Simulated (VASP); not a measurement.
Runs of VASP 6.6.1 on KCl. Symmetry: Pm-3m, No. 221, cubic system. The conventional cell has a = 3.771 Å, b = 3.771 Å, c = 3.771 Å, α = 90.00°, β = 90.00°, γ = 90.00°. Within 4.3 Å of K (site symmetry m-3m) lie 8 Cl at 3.27 Å and 6 K at 3.77 Å. Cl (site symmetry m-3m) has 8 K at 3.27 Å and 6 Cl at 3.77 Å within 4.3 Å. 

| level | potentials or basis | k mesh | cutoff (eV) | gap on the mesh (eV) | pressure (GPa) |
| --- | --- | --- | --- | --- | --- |
| LDA | VASP PAW LDA potentials, release 64 (K_sv, Cl) | 4 × 4 × 4 | 500 | (a) | -2.3 |
| PBE | VASP PAW PBE potentials, release 64 (K_sv, Cl) | 10 × 10 × 10 | 500 | 5.03 | 1.1 |
| PBE | VASP PAW PBE potentials, release 64 (K_sv, Cl) | 6 × 6 × 6 | 500 | 5.03 | 1.1 |
| PBE | VASP PAW PBE potentials, release 64 (K_sv, Cl) | 8 × 8 × 8 | 500 | 5.03 | 1.1 |
| r2SCAN | VASP PAW PBE potentials, release 64 (K_sv, Cl) | 4 × 4 × 4 | 550 | 5.81 | 0.0 |
| PBE | VASP PAW PBE potentials, release 64 (K_sv, Cl) | 14 × 14 × 14 | 500 | 5.03 | 1.1 |

Alike in all rows: task single point; no spin polarisation; cell as given; smearing gaussian 0.01 eV.

Q: Estimate the missing entries.

A: (a) 4.59.

Caveats: the PAW data sets were made with another functional, which shifts forces and pressure a little (at least some runs).

A k mesh can miss the band edges.

Wall time of the runs with 2 atoms in the input: LDA single point, 6 s; PBE single point (4 runs), 11 to 68 s each; r2SCAN single point, 38 s. They ran on one MPI rank of AMD EPYC 7R13 (Zen 3). Launch command: `mpirun -np 1 vasp_std > vasp.out`. The times give a sense of scale, and aren't a controlled comparison. The hosts were shared with other jobs.
